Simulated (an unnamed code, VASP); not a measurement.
One calculation of Rb, two programs

```
Rb
1.0
     3.62341    0.00000    0.00000
    -1.81171    3.13797    0.00000
     0.00000    0.00000    5.86993
Rb
2
Direct
  0.33333 0.66667 0.25000
  0.66667 0.33333 0.75000
```

Alike in both runs: task relaxation of cell and atoms; functional PBE; k mesh 11 × 11 × 6; occupations fermi-dirac, width 0.03 eV; no spin polarisation.

|  | VASP | unnamed code |
| --- | --- | --- |
| version | VASP 6.6.1 | unnamed code |
| potentials or method | VASP PAW PBE potentials, release 64 (Rb_sv) | PAW with the unnamed code's default frozen-core files, scalar-relativistic |
| plane-wave cutoff (eV) | 600 | 420 |
| valence electrons in the cell | 18 | 18 |

The unnamed code gave:

| Quantity | Value |
| --- | --- |
| relaxed volume (Å³/atom) | 91.50 |
| relaxed length of the cell vector where the two differ most in proportion (Å) | 8.337 |

Task: Which values does VASP return?

Result: Relaxed volume (Å³/atom): 90.54; relaxed length of the cell vector where the two differ most in proportion (Å): 8.290.

Noted on VASP's run: the volume moved by over 15 %.

Run times:

- unnamed code: 23 s of wall time on 1 thread of an Intel Xeon 6975P-C (Granite Rapids), started by `dft run input.yaml --threads 1 --pin off --max-ram 2048MiB --backend cpu --events-out ev --progress --plain --runs-dir out`.

Each time is that of a single run on a host shared with other jobs, which can slow it. The unnamed code's time covers its whole relaxation, of 14 steps. The unnamed code was a development build. These times show the scale of the cost.
